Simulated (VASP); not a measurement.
A run of VASP 6.6.1 is set up as follows.

POSCAR

```
Bi2Te2Se
1.0
    6.3072811731     -2.1377722721     -0.6719856460
    6.3072811731      2.1377722721     -0.6719856460
   -3.5682834887      0.0000000000     12.3608504151
Bi Te Se
4 4 2
Direct
    0.6975408936      0.6975408936      0.8540269926
    0.3024591064      0.3024591064      0.1459730074
    0.4005532248      0.4005532248      0.5989127648
    0.5994467752      0.5994467752      0.4010872352
    0.1748528958      0.1748528958      0.6056687975
    0.8251471042      0.8251471042      0.3943312025
    0.9781572539      0.9781572539      0.7861016679
    0.0218427461      0.0218427461      0.2138983321
    0.3506146652      0.3506146652      0.9549378284
    0.6493853348      0.6493853348      0.0450621716
```

Contents of INCAR.step1:

```
SYSTEM = Bi2Te2Se
PREC = Accurate ; ENCUT = 550
ISMEAR = -1 ; SIGMA = 0.03
LREAL = .False. ; LASPH = .True.
NELM = 120 ; NBANDS = 59
GGA = PE ; ALGO = Normal
EDIFF = 1E-5 ; LWAVE = .True.
LCHARG = .False. ; GGA_COMPAT = .False.
```

INCAR.step2

```
SYSTEM = Bi2Te2Se
PREC = Accurate ; ENCUT = 550
EDIFF = 1E-6 ; ISMEAR = -1
SIGMA = 0.03 ; LREAL = .False.
LASPH = .True. ; NELM = 120
ALGO = Normal ; ISIF = 2
LWAVE = .False. ; LCHARG = .False.
METAGGA = R2SCAN ; LMIXTAU = .True.
LUSE_VDW = .True. ; IVDW_NL = 2
BPARAM = 11.95 ; CPARAM = 0.0093
NBANDS = 59 ; ISTART = 1
GGA_COMPAT = .False.
```

File KPOINTS:

```
regular mesh
0
Gamma
  6 6 2
  0 0 0
```

Potentials or basis: VASP PAW PBE potentials, release 64 (Bi_d, Te, Se).

Run with:

```bash
$ cat potpaw_PBE.64/Bi_d/POTCAR potpaw_PBE.64/Te/POTCAR potpaw_PBE.64/Se/POTCAR > POTCAR
$ cp INCAR.step1 INCAR
$ mpirun -np 1 vasp_std > vasp.out
$ cp INCAR.step2 INCAR
$ mpirun -np 1 vasp_std > vasp.out
```

Predict the pressure.

0.2 GPa.

Predict the largest force.

0.035 eV/Å.

Forces on the atoms (eV/Å):
```
Bi  -0.002  0.000 -0.035
Bi   0.002  0.000  0.035
Bi   0.022  0.000 -0.015
Bi  -0.022  0.000  0.015
Te  -0.026  0.000  0.013
Te   0.026  0.000 -0.013
Te  -0.009  0.000  0.024
Te   0.009  0.000 -0.024
Se   0.032  0.000 -0.009
Se  -0.032  0.000  0.009
```

Caveat: the PAW data sets were made with another functional, which shifts forces and pressure a little.

Time and hardware: the VASP run behind this (10 atoms in its input) took 1.9 h (wall time) on one MPI rank of Intel Xeon 8259CL. The host was shared with other jobs.
